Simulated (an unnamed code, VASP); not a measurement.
# SiC16: VASP beside the unnamed code

The input INCAR:

```
  PREC = Accurate
  ENCUT = 520
  EDIFF = 1E-6
  ISMEAR = 0
  SIGMA = 0.05
  LREAL = Auto
  LASPH = True
  NELM = 150
  ALGO = Normal
  ISIF = 2
  LWAVE = False
  LCHARG = True
  ISPIN = 2
  MAGMOM = 0 0 0 0 0 0 0 0 0 0 0 0 0 0 0 0 2
  LORBIT = 11
  LDIPOL = True
  IDIPOL = 3
  DIPOL = 0.5 0.5 0.309
  GGA = PE
  IVDW = 12
  LELF = True
  LVHAR = True
  LVACPOTAV = True
  NBANDS = 52
```

The input KPOINTS:

```
Automatic mesh
0
Gamma
  6 6 1
```

File POSCAR:

```
SiC16
1.0
    4.9298676323      0.0000000000      0.0000000000
    0.0000000000      4.4224271195      0.0000000000
    0.0000000000      0.0000000000     22.6937497910
C Si
16 1
Direct
    0.2500000000      0.4155274488      0.1762599851
    0.7500000000      0.4155274488      0.1762599851
    0.0000000000      0.5195584910      0.2001803947
    0.5000000000      0.5195584910      0.2001803947
    0.0000000000      0.7272227621      0.2480852155
    0.5000000000      0.7272227621      0.2480852155
    0.2500000000      0.8312538043      0.2720056251
    0.7500000000      0.8312538043      0.2720056251
    0.2500000000      0.0442051686      0.3198734326
    0.7500000000      0.0442051686      0.3198734326
    0.0000000000      0.1500808487      0.3425973485
    0.5000000000      0.1500808487      0.3425973485
    0.0000000000      0.3779776253      0.3900566375
    0.5000000000      0.3779776253      0.3900566375
    0.2500000000      0.4764186278      0.4095290499
    0.7500000000      0.4764186278      0.4095290499
    0.2500000000      0.4764186278      0.5329110395
```

Input for the unnamed code:

```yaml
crystal:
  lattice:
    - [4.9298676323, 0.0, 0.0]
    - [0.0, 4.4224271195, 0.0]
    - [0.0, 0.0, 22.693749791]
  atoms:
    - { symbol: C, position: [0.25, 0.4155274488, 0.1762599851] }
    - { symbol: C, position: [0.75, 0.4155274488, 0.1762599851] }
    - { symbol: C, position: [0.0, 0.519558491, 0.2001803947] }
    - { symbol: C, position: [0.5, 0.519558491, 0.2001803947] }
    - { symbol: C, position: [0.0, 0.7272227621, 0.2480852155] }
    - { symbol: C, position: [0.5, 0.7272227621, 0.2480852155] }
    - { symbol: C, position: [0.25, 0.8312538043, 0.2720056251] }
    - { symbol: C, position: [0.75, 0.8312538043, 0.2720056251] }
    - { symbol: C, position: [0.25, 0.0442051686, 0.3198734326] }
    - { symbol: C, position: [0.75, 0.0442051686, 0.3198734326] }
    - { symbol: C, position: [0.0, 0.1500808487, 0.3425973485] }
    - { symbol: C, position: [0.5, 0.1500808487, 0.3425973485] }
    - { symbol: C, position: [0.0, 0.3779776253, 0.3900566375] }
    - { symbol: C, position: [0.5, 0.3779776253, 0.3900566375] }
    - { symbol: C, position: [0.25, 0.4764186278, 0.4095290499] }
    - { symbol: C, position: [0.75, 0.4764186278, 0.4095290499] }
    - { symbol: Si, position: [0.25, 0.4764186278, 0.5329110395], spin: 2.0 }
basis:
  ecutwfc: 420
kpoints:
  mp_grid: { grid: [6, 6, 1] }
hamiltonian:
  xc: pbe
  pseudopotentials: { kind: paw, paw: { folder: soft_1 } }
  dispersion: d3bj
scf:
  occupations: { method: gaussian, width: 0.05 }
output:
  forces: true
  eigenvalues: true
  populations: true
magnetization:
  spin_polarized: true
efield:
  axis: 3
  dipole_correction: true
  ramp_width: 0.04
```

Alike in both runs: task single point; functional PBE; dispersion D3(BJ); k mesh 6 × 6 × 1; occupations gaussian, width 0.05 eV; collinear spin.

|  | VASP | unnamed code |
| --- | --- | --- |
| version | VASP 6.6.1 | unnamed code |
| potentials or method | VASP PAW PBE potentials, release 64 (C, Si) | scalar-relativistic, plane waves, PAW |
| plane-wave cutoff (eV) | 520 | 420 |
| valence electrons in the cell | 68 | 68 |

|  | VASP | unnamed code | unnamed code less VASP |
| --- | --- | --- | --- |
| gap on the k mesh at the Fermi level (eV) | none | none | - |
| rms of the force components (eV/Å) | 1.109 | 1.107 | -0.0014 |
| net moment per atom (μB) | 0.15 | 0.14 | -0.014 |
| size of the moment on the site where the two differ most (μB) | 0.64 | 0.44 | -0.200 |
| work function, face that differs most (eV) | 4.80 | 5.04 | +0.247 |

Site moments also hang on the region over which each program counts them. Atom by atom the forces differ by 0.022 eV/Å (rms over components). A gap of «none» marks a metal or a gap that the smearing closes.

Time and hardware:

- unnamed code: 34 s of wall time on 2 threads of an AMD EPYC 9R45 (Zen 5), started by `dft run input.yaml --threads 2 --pin off --max-ram 6144MiB --backend cpu --events-out ev --progress --plain --runs-dir out`.

Each run was timed once on a shared host, so it is rough. A run may also have computed things that aren't shown. The unnamed code was a development build.
